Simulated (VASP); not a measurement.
Input of a VASP 6.6.1 run:

File INCAR:

```
ALGO = Normal ; EDIFF = 1E-7
EDIFFG = -0.01 ; ENCUT = 500
GGA = PE ; GGA_COMPAT = F
IBRION = 2 ; ISIF = 3
ISMEAR = 1 ; LASPH = T
LCHARG = F ; LREAL = F
LWAVE = F ; NELM = 120
NELMIN = 4 ; NSW = 60
PREC = Accurate ; SIGMA = 0.0709
```

KPOINTS

```
k-points
0
Gamma
  6 6 6
```

Contents of POSCAR:

```
SbPt
1.0
    0.0000000000      2.8185200000      2.8185200000
    2.8185200000      0.0000000000      2.8185200000
    2.8185200000      2.8185200000      0.0000000000
Pt Sb
1 1
Direct
    0.0000000000      0.0000000000      0.0000000000
    0.5000000000      0.5000000000      0.5000000000
```

Potentials or basis: VASP PAW PBE potentials, release 64 (Pt, Sb).

Command:

```bash
$ cat potpaw_PBE.64/Pt/POTCAR potpaw_PBE.64/Sb/POTCAR > POTCAR
$ mpirun -np 1 vasp_std > vasp.out
```

Q: Estimate the relaxed volume.

A: 21.25 Å³/atom.

Q: What does it give for the relaxed cell?

A: a = 3.917 Å, b = 3.917 Å, c = 3.917 Å, α = 60.00°, β = 60.00°, γ = 60.00°.

Q: What does it give for the space group after relaxing (to 0.1 Å)?

A: Fm-3m (No. 225).

Q: What does it give for the band gap on the k mesh?

A: Zero (an odd number of electrons rules out a gap without spin polarisation).

The path:
```csv
step,energy change (eV),largest force (eV/Å),pressure (GPa),volume (Å³)
1,0.0000,0.0000,-5.63,44.78
2,0.0313,0.0000,9.45,39.87
3,-0.0418,0.0000,-0.08,42.55
4,-0.0419,0.0000,0.04,42.51
```

Caveat: spin-orbit coupling is left out, which moves the levels of the heavy elements.

Run time: the PBE cell relaxation behind this (2 atoms in its input) needed 59 s of wall time on one MPI rank of Intel Xeon Platinum 8259CL (Skylake/Cascade Lake). The host was shared with other jobs.
